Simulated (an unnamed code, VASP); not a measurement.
## Two plane-wave programs on InP

```xyz
2
Lattice="0.0000 2.9520 2.9520 2.9520 0.0000 2.9520 2.9520 2.9520 0.0000" Properties=species:S:1:pos:R:3 pbc="T T T"
In    0.0000    0.0000    0.0000
P     4.4280    4.4280    4.4280
```

Alike in both runs: task single point; functional LDA; k mesh 6 × 6 × 6; occupations gaussian, width 0.1 eV; no spin polarisation.

|  | VASP | unnamed code |
| --- | --- | --- |
| version | VASP 6.6.1 | unnamed code |
| potentials or method | VASP PAW LDA potentials, release 64 (In_d, P), cutoff 520 eV | scalar-relativistic, plane waves, PAW |
| valence electrons in the cell | 18 | 18 |

```csv
,VASP,unnamed code,unnamed code less VASP
gap on the k mesh at the Fermi level (eV),0.39,0.36,-0.031
least direct gap on the mesh (eV),0.39,0.36,-0.031
pressure (GPa),-2.6,-2.6,-0.01
```

LDA's correlation is that of Perdew and Zunger in VASP and of Perdew and Wang (1992) in the unnamed code.

Run times:

|  | VASP | unnamed code |
| --- | --- | --- |
| wall time | not given | 0.69 s |
| run on | 1 core | 4 threads |
| processor | Intel Xeon 8259CL | Intel Xeon Platinum 8375C (Ice Lake) |
| launch command | `mpirun -np 1 vasp_std > vasp.out` | `dft run input.yaml --threads 4 --pin off --max-ram 10240MiB --backend cpu --events-out ev --progress --plain --runs-dir out` |

Each run was timed once on a host shared with other jobs, which can slow it. A run may also have computed things that aren't shown. The unnamed code was a development build.
